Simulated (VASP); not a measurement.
**MgS: elastic constants with PBEsol**

The system is MgS.

```
Mg S
1.0
     0.00000    2.47002    2.47002
     2.47002    0.00000    2.47002
     2.47002    2.47002    0.00000
Mg S
1 1
Direct
  0.00000 0.00000 0.00000
  0.50000 0.50000 0.50000
```

- Program: VASP 6.6.1
- Task: elastic constants
- Functional: PBEsol
- Potentials or basis: VASP PAW PBE potentials, release 64 (Mg, S)
- Cutoff: 600 eV
- k mesh: 8 × 8 × 8
- Occupations: gaussian, width 0.01 eV
- Spin: no spin polarisation
- Dipole correction: no
- Ions in elastic constants: relaxed
- Further INCAR settings: ALGO = Normal; EDIFF = 1e-08; NBANDS = 11; IBRION = 6; POTIM = 0.015; NSW = 1; ISIF = 3

* Elastic constants C11, C12, C44: 285, 62, 62 GPa
* Voigt bulk modulus: 136 GPa
* Highest phonon frequency at Γ, LO-TO splitting left out: 342 cm⁻¹

Phonon frequencies in cm⁻¹ (negative: imaginary):
```
              q point        frequencies
(0.000, 0.000, 0.000)  0 0 0 342 342 342
```

Elastic tensor in Voigt notation (GPa, in the Cartesian axes of the cell as first typed):
```
285  62  62   0   0   0
 62 285  62   0   0   0
 62  62 285   0   0   0
  0   0   0  62   0   0
  0   0   0   0  62   0
  0   0   0   0   0  62
```

Clamped-ion elastic tensor (GPa):
```
285  62  62   0   0   0
 62 285  62   0   0   0
 62  62 285   0   0   0
  0   0   0  62   0   0
  0   0   0   0  62   0
  0   0   0   0   0  62
```

It took 3.5 min on 1 thread of AMD EPYC 9R45 96-Core Processor (Zen 5), with other jobs on the host, peak memory 0.22 GiB.

Pressure term: the cell is under a pressure of 14.9 GPa, the mean of the first three numbers on OUTCAR's first "in kB" line. By convention, VASP's IBRION = 6 tables give the curvature of the energy in logarithmic strain, while the moduli and stability follow from the slopes of stress against strain. In a stressed cell the two differ by the pressure in the nine constants of the upper-left block (C11, C12, …, C33). So 14.9 GPa was added to those nine, and the others, such as C44, are unchanged. That makes C11 285 GPa in place of 270, and the Voigt bulk modulus 136 GPa in place of 121.

Caveat: the cell is under stress, which shifts elastic constants; the PAW data sets were made with another functional, which shifts forces and pressure a little.
